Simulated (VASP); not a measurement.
# WC (Qusongite) (P-6m2) in VASP: further runs

Aim: see how the results for WC (Qusongite) move with the level of theory and the settings. Levels: PBE, PBEsol. Tasks: elastic constants, vibrations by perturbation theory.

All numbers are computed with VASP 6.6.1; they aren't measurements. Logs are shortened: lines on timing, memory, paths and dates and some standing lists are left out, and cuts for length are marked.

## (1) The cell of the first run

Symmetry: P-6m2, No. 187, hexagonal system. The conventional cell has a = 2.907 Å, b = 2.907 Å, c = 2.837 Å, α = 90.00°, β = 90.00°, γ = 120.00°. W (site symmetry -6m2) has 6 C at 2.20 Å and 2 W at 2.84 Å within 2.9 Å. C (site symmetry -6m2) has 6 W at 2.20 Å and 2 C at 2.84 Å within 2.9 Å.

## (2) Elastic constants, PBE

File INCAR:

```
SYSTEM = WC
PREC = Accurate ; ENCUT = 600
EDIFF = 1E-8 ; ISMEAR = -1
SIGMA = 0.05 ; LREAL = .False.
LASPH = .True. ; NELM = 100
ALGO = Normal ; ISIF = 3
LWAVE = .False. ; LCHARG = .True.
GGA = PE ; NBANDS = 16
IBRION = 6 ; NFREE = 2
POTIM = 0.015 ; NSW = 1
```

File KPOINTS:

```
regular mesh
0
Gamma
  7 7 7
  0 0 0
```

File POSCAR:

```
WC
1.0
    2.9065000000      0.0000000000      0.0000000000
   -1.4532500000      2.5171028361      0.0000000000
    0.0000000000      0.0000000000      2.8366000000
W C
1 1
Direct
    0.0000000000      0.0000000000      0.0000000000
    0.6666666667      0.3333333333      0.5000000000
```

Potentials or basis: VASP PAW PBE potentials, release 64 (W_sv, C).

Started as:

```sh
> cat potpaw_PBE.64/W_sv/POTCAR potpaw_PBE.64/C/POTCAR > POTCAR
> mpirun -np 1 vasp_std > vasp.out
```

OUTCAR:

```text
SYSTEM = WC
   PREC = Accurate
   ENCUT = 600
   EDIFF = 1E-8
   ISMEAR = -1
   LREAL = .False.
   LASPH = .True.
   NELM = 100
   ISIF = 3
   GGA = PE
   IBRION = 6
   NFREE = 2
   POTIM = 0.015
   NSW = 1

 ion  position               nearest neighbor table
   1  0.000  0.000  0.000-   2 2.20   2 2.20   2 2.20   2 2.20   2 2.20   2 2.20
   2  0.667  0.333  0.500-   1 2.20   1 2.20   1 2.20   1 2.20   1 2.20   1 2.20

  LATTYP: Found a hexagonal cell.
 ALAT       =     2.9065000000
 C/A-ratio  =     0.9759504559

  Lattice vectors:

 A1 = (   2.9065000000,   0.0000000000,   0.0000000000)
 A2 = (  -1.4532500000,   2.5171028361,   0.0000000000)
 A3 = (   0.0000000000,   0.0000000000,   2.8366000000)

Analysis of symmetry for initial positions (statically):
=====================================================================
 Subroutine PRICEL returns:
 Original cell was already a primitive cell.

 Routine SETGRP: Setting up the symmetry group for a
 hexagonal supercell.

 Subroutine GETGRP returns: Found 12 space group operations
 (whereof 12 operations were pure point group operations)
 out of a pool of 24 trial point group operations.

The static configuration has the point symmetry D_3h.

Analysis of symmetry for dynamics (positions and initial velocities):
=====================================================================
 Subroutine PRICEL returns:
 Original cell was already a primitive cell.

 Routine SETGRP: Setting up the symmetry group for a
 hexagonal supercell.

 Subroutine GETGRP returns: Found 12 space group operations
 (whereof 12 operations were pure point group operations)
 out of a pool of 24 trial point group operations.

The dynamic configuration has the point symmetry D_3h.

 Subroutine INISYM returns: Found 12 space group operations
[... 340 lines left out ...]
 val. band max:       11.1732316256   @ k =   0.1429   0.0000   0.4286
 cond. band min:      11.2241097754   @ k =   0.0000   0.0000   0.1429
 fundamental gap:      0.0508781498
 Fermi energy:        11.1927645808

 k-point     1 :       0.0000    0.0000    0.0000
  band No.  band energies     occupation
      1     -62.9275      2.00000
      2     -26.9216      2.00000
      3     -26.7992      2.00000
      4     -26.7992      2.00000
      5      -3.3780      2.00000
      6       6.7579      2.00000
[... 433 lines left out ...]
      3     -27.2216      2.00000
      4     -27.1851      2.00000
      5       0.2920      2.00000
      6       4.8342      2.00000
[... 8 lines left out ...]
     15      24.7336      0.00000
     16      26.6237      0.00000

 [... further k-points ...]
[... 5 lines left out ...]
  --------------------------------------------------------------------------------------
  -------------------------------------------------------------------------------------
  Total        0.9035791      0.9035791      0.9300296      0.0000000      0.0000000      0.0000000
  in kB       69.7601479     69.7601479     71.8022369      0.0000000      0.0000000      0.0000000
  external PRESSURE =      70.4408443 kB  Pullay stress =       0.0000000 kB
[... 17 lines left out ...]
  FREE ENERGIE OF THE ION-ELECTRON SYSTEM (eV)
  ---------------------------------------------------
  free  energy   TOTEN  =       -22.4370230294 eV

  energy  without entropy=      -22.4336968317  energy(sigma->0) =      -22.43535993

 INTERNAL STRAIN TENSORS FROM STRAINED CELLS
 ============================================

 INTERNAL STRAIN TENSOR FOR ION    1 for displacements in x,y,z  (eV/Angst):
          X           Y           Z          XY          YZ          ZX
  --------------------------------------------------------------------------------
  x     0.00000    -0.00000     0.00000     4.37325    -0.00000    -0.00000
  y     4.42693    -4.40272     0.00000    -0.00013    -0.00021     0.00010
  z     0.00000     0.00000     0.00000     0.00000     0.00800     0.00000

 INTERNAL STRAIN TENSORS FROM DISPLACED ATOMS
 ============================================

 INTERNAL STRAIN TENSOR FOR ION    1 for displacements in x,y,z  (eV/Angst):
          X           Y           Z          XY          YZ          ZX
  --------------------------------------------------------------------------------
  x    -0.00000     0.00000     0.00000     4.21918     0.00000     0.00000
  y     4.21918    -4.21918     0.00000     0.00000     0.00000     0.00000
  z     0.00000     0.00000     0.00000     0.00000     0.00000     0.00000

 INTERNAL STRAIN TENSOR FOR ION    2 for displacements in x,y,z  (eV/Angst):
          X           Y           Z          XY          YZ          ZX
  --------------------------------------------------------------------------------
  x     0.00000     0.00000     0.00000    -4.20969     0.00000     0.00000
  y    -4.20969     4.20969     0.00000     0.00000     0.00000     0.00000
  z     0.00000     0.00000     0.00000     0.00000     0.00000     0.00000

 Eigenvectors and eigenvalues of the dynamical matrix
 ----------------------------------------------------

   1 f  =   18.772034 THz   117.948171 2PiTHz  626.167669 cm-1    77.634862 meV
             X         Y         Z           dx          dy          dz
      0.000000  0.000000  0.000000     0.000000    0.247670    0.000000
      1.453250  0.839034  1.418300     0.000000   -0.968845    0.000000
[... 21 lines left out ...]
   6 f/i=    0.000944 THz     0.005931 2PiTHz    0.031488 cm-1     0.003904 meV
             X         Y         Z           dx          dy          dz
      0.000000  0.000000  0.000000     0.000000    0.000000    0.968840
      1.453250  0.839034  1.418300     0.000000    0.000000    0.247689

--------------------------------------------------------------------------------------------------------

 ELASTIC MODULI CONTR FROM IONIC RELAXATION (kBar)
 Direction    XX          YY          ZZ          XY          YZ          ZX
 --------------------------------------------------------------------------------
 XX         -84.3432     84.3432      0.0000      0.0000      0.0000      0.0000
 YY          84.3432    -84.3432      0.0000     -0.0000      0.0000      0.0000
 ZZ           0.0000      0.0000      0.0000      0.0000      0.0000      0.0000
 XY           0.0000     -0.0000      0.0000    -84.3432      0.0000      0.0000
 YZ           0.0000      0.0000      0.0000      0.0000      0.0000      0.0000
 ZX           0.0000      0.0000      0.0000      0.0000      0.0000      0.0000
 --------------------------------------------------------------------------------

 TOTAL ELASTIC MODULI (kBar)
 Direction    XX          YY          ZZ          XY          YZ          ZX
 --------------------------------------------------------------------------------
 XX        7182.2771   2610.1010   1892.1523      0.0000      0.0000      0.0000
 YY        2610.1010   7182.2771   1892.1523     -0.0000      0.0000      0.0000
 ZZ        1892.1523   1892.1523   9879.2434      0.0000      0.0000      0.0000
 XY           0.0000     -0.0000      0.0000   2286.0880      0.0000      0.0000
 YZ           0.0000      0.0000      0.0000      0.0000   3183.0068      0.0000
 ZX           0.0000      0.0000      0.0000      0.0000      0.0000   3183.0063
 --------------------------------------------------------------------------------
```

It took 2.2 min on 1 thread of Intel Xeon 6975P-C (Granite Rapids), shared host; peak memory 0.21 GiB.

What came out:

| Property | Result |
| --- | --- |
| Voigt bulk modulus | 418 GPa |
| Highest phonon frequency at Γ, LO-TO splitting left out | 626 cm⁻¹ |

Phonon frequencies in cm⁻¹ (negative: imaginary):
```tsv
q point	frequencies
(0.000, 0.000, 0.000)	0 0 0 591 626 626
```

Elastic tensor in Voigt notation (GPa, in the Cartesian axes of the cell as first typed):
```
725 268 196   0   0   0
268 725 196   0   0   0
196 196 995   0   0   0
  0   0   0 318   0   0
  0   0   0   0 318   0
  0   0   0   0   0 229
```

Clamped-ion elastic tensor (GPa):
```
734 260 196   0   0   0
260 734 196   0   0   0
196 196 995   0   0   0
  0   0   0 318   0   0
  0   0   0   0 318   0
  0   0   0   0   0 237
```

Note on the elastic constants: the cell is under a pressure of 7.0 GPa, the mean of the first three numbers on OUTCAR's first "in kB" line. That line isn't among those quoted here. By convention, VASP's IBRION = 6 tables give the curvature of the energy in logarithmic strain, while the moduli and stability follow from the slopes of stress against strain. In a stressed cell the two differ by the pressure in the nine constants of the upper-left block (C11, C12, …, C33). So 7.0 GPa was added to those nine, and the others, such as C44, are unchanged. That makes C11 725 GPa in place of 718, and the Voigt bulk modulus 418 GPa in place of 411. The table in the OUTCAR excerpt is as VASP printed it.

Caveat: the cell is under stress, which shifts elastic constants; spin-orbit coupling is left out, which moves the levels of the heavy elements.

## (3) Vibrations by perturbation theory, PBEsol

File INCAR:

```
SYSTEM = WC
PREC = Accurate
ENCUT = 520
EDIFF = 1E-8
ISMEAR = -1
SIGMA = 0.05
LREAL = .False.
LASPH = .True.
NELM = 60
ALGO = Normal
ISIF = 2
LWAVE = .False.
LCHARG = .False.
GGA = PS
NBANDS = 16
IBRION = 8
NSW = 1
```

File KPOINTS:

```
Automatic mesh
0
Gamma
  7 7 7
  0 0 0
```

POSCAR is that of step 2.

Potentials or basis: VASP PAW PBE potentials, release 64 (W_sv, C).

Started as:

```sh
> cat potpaw_PBE.64/W_sv/POTCAR potpaw_PBE.64/C/POTCAR > POTCAR
> mpirun -np 1 vasp_std > vasp.out
```

OUTCAR:

```text
SYSTEM = WC
   PREC = Accurate
   ENCUT = 520
   EDIFF = 1E-8
   ISMEAR = -1
   LREAL = .False.
   LASPH = .True.
   NELM = 60
   ISIF = 2
   GGA = PS
   IBRION = 8
   NSW = 1

 ion  position               nearest neighbor table
   1  0.000  0.000  0.000-   2 2.20   2 2.20   2 2.20   2 2.20   2 2.20   2 2.20
   2  0.667  0.333  0.500-   1 2.20   1 2.20   1 2.20   1 2.20   1 2.20   1 2.20

  LATTYP: Found a hexagonal cell.
 ALAT       =     2.9065000000
 C/A-ratio  =     0.9759504559

  Lattice vectors:

 A1 = (   2.9065000000,   0.0000000000,   0.0000000000)
 A2 = (  -1.4532500000,   2.5171028361,   0.0000000000)
 A3 = (   0.0000000000,   0.0000000000,   2.8366000000)

Analysis of symmetry for initial positions (statically):
=====================================================================
 Subroutine PRICEL returns:
 Original cell was already a primitive cell.

 Routine SETGRP: Setting up the symmetry group for a
 hexagonal supercell.

 Subroutine GETGRP returns: Found 12 space group operations
 (whereof 12 operations were pure point group operations)
 out of a pool of 24 trial point group operations.

The static configuration has the point symmetry D_3h.

Analysis of symmetry for dynamics (positions and initial velocities):
=====================================================================
 Subroutine PRICEL returns:
 Original cell was already a primitive cell.

 Routine SETGRP: Setting up the symmetry group for a
 hexagonal supercell.

[... 642 lines left out ...]
 -----------------------------------------------------------------------------------
    total drift:                                0.000000     -0.000000      0.000000

  FREE ENERGIE OF THE ION-ELECTRON SYSTEM (eV)
  ---------------------------------------------------
  free  energy   TOTEN  =       -23.8952552750 eV

  energy  without entropy=      -23.8920197989  energy(sigma->0) =      -23.89363754

[... ionic steps 2 to 3 ...]

--------------------------------------- Ionic step        4  -------------------------------------------

------------------------ aborting loop because EDIFF is reached ----------------------------------------
[... 11 lines left out ...]
[... ionic steps 8 to 8 ...]

--------------------------------------- Ionic step        9  -------------------------------------------

 Free energy of the ion-electron system (eV)
  ---------------------------------------------------
  ---------------------------------------------------
  free energy    TOTEN  =        -0.12109304 eV

  energy without entropy =       -0.12109304

------------------------ aborting loop because EDIFF is reached ----------------------------------------

 INTERNAL STRAIN TENSOR  FOR ION    2  DIRECTION 3   (eV/Angst):
 -----------------------------------------------------------------------------
     0.00887  0.00000  0.00000
    -0.00000  0.00887  0.00000
    -0.00000  0.00000 -0.00943

 INTERNAL STRAIN TENSOR FOR ION    2 for displacements in x,y,z  (eV/Angst):
          X           Y           Z          XY          YZ          ZX
  --------------------------------------------------------------------------------
  x    -0.00000     0.00000     0.00000    -4.03477     0.00000     0.00000
  y    -4.03477     4.03477     0.00000     0.00000     0.00000     0.00000
  z     0.00000     0.00000     0.00000     0.00000     0.00000     0.00000

 SECOND DERIVATIVES (NOT SYMMETRIZED)
 ------------------------------------
               1X          1Y          1Z          2X          2Y          2Z
  1X   -16.124765    0.000000    0.000000   16.124765    0.000000    0.000000
  1Y    -0.000000  -16.124765    0.000000    0.000000   16.124765    0.000000
  1Z     0.000000   -0.000000  -14.166367    0.000000    0.000000   14.166367
  2X    16.121907    0.000000    0.000000  -16.121907    0.000000    0.000000
  2Y     0.000000   16.121907    0.000000   -0.000000  -16.121907    0.000000
  2Z     0.000000    0.000000   14.160619    0.000000    0.000000  -14.160619

 Eigenvectors and eigenvalues of the dynamical matrix
 ----------------------------------------------------

   1 f  =   18.694501 THz   117.461013 2PiTHz  623.581426 cm-1    77.314208 meV
             X         Y         Z           dx          dy          dz
      0.000000  0.000000  0.000000    -0.000000   -0.247658    0.000000
      1.453250  0.839034  1.418300    -0.000000    0.968848    0.000000
[... 21 lines left out ...]
   6 f/i=    0.000853 THz     0.005361 2PiTHz    0.028458 cm-1     0.003528 meV
             X         Y         Z           dx          dy          dz
      0.000000  0.000000  0.000000     0.000000    0.000000    0.968841
      1.453250  0.839034  1.418300     0.000000    0.000000    0.247684

--------------------------------------------------------------------------------------------------------

 ELASTIC MODULI CONTR FROM IONIC RELAXATION (kBar)
 Direction    XX          YY          ZZ          XY          YZ          ZX
 --------------------------------------------------------------------------------
 XX         -58.0736     58.0736      0.0000      0.0000      0.0000      0.0000
 YY          58.0736    -58.0736      0.0000      0.0000      0.0000      0.0000
 ZZ           0.0000      0.0000      0.0000      0.0000      0.0000      0.0000
 XY           0.0000      0.0000      0.0000    -58.0736      0.0000      0.0000
 YZ           0.0000      0.0000      0.0000      0.0000      0.0000      0.0000
 ZX           0.0000      0.0000      0.0000      0.0000      0.0000      0.0000
 --------------------------------------------------------------------------------
```

OSZICAR:

```text
N       E                     dE             d eps       ncg     rms          rms(c)
DAV:   1     0.106815073516E+03    0.10682E+03   -0.96067E+03  1032   0.125E+03
DAV:   2    -0.236557846056E+02   -0.13047E+03   -0.12631E+03  1224   0.330E+02
DAV:   3    -0.267919756031E+02   -0.31362E+01   -0.31282E+01  1152   0.491E+01
DAV:   4    -0.268071765902E+02   -0.15201E-01   -0.15200E-01  1344   0.390E+00
[... 75 lines left out ...]
RMM:   7    -0.121092763330E+00    0.20400E-05   -0.77150E-08  2492   0.133E-03    0.207E-04
RMM:   8    -0.121093122758E+00   -0.35943E-06   -0.67278E-08  2666   0.445E-04    0.743E-05
RMM:   9    -0.121093274671E+00   -0.15191E-06    0.44214E-08  2580   0.114E-04    0.206E-05
RMM:  10    -0.121093040821E+00    0.23385E-06    0.47717E-09  2624   0.478E-05    0.294E-06
RMM:  11    -0.121093040131E+00    0.69051E-09    0.87048E-09  2602   0.109E-05    0.104E-06
 Linear response finished
```

Run time: 1.7 min. Hardware: 1 thread of Intel Xeon 6975P-C (Granite Rapids), shared host; peak memory 0.23 GiB.

Results:

| Property | Result |
| --- | --- |
| Highest phonon frequency at Γ, LO-TO splitting left out | 624 cm⁻¹ |

Phonon frequencies in cm⁻¹ (negative: imaginary):
| q point | frequencies |
| --- | --- |
| (0.000, 0.000, 0.000) | 0 0 0 584 624 624 |

Caveat: the cell wasn't relaxed at this level first, which shifts response properties; the PAW data sets were made with another functional, which shifts forces and pressure a little; spin-orbit coupling is left out, which moves the levels of the heavy elements.
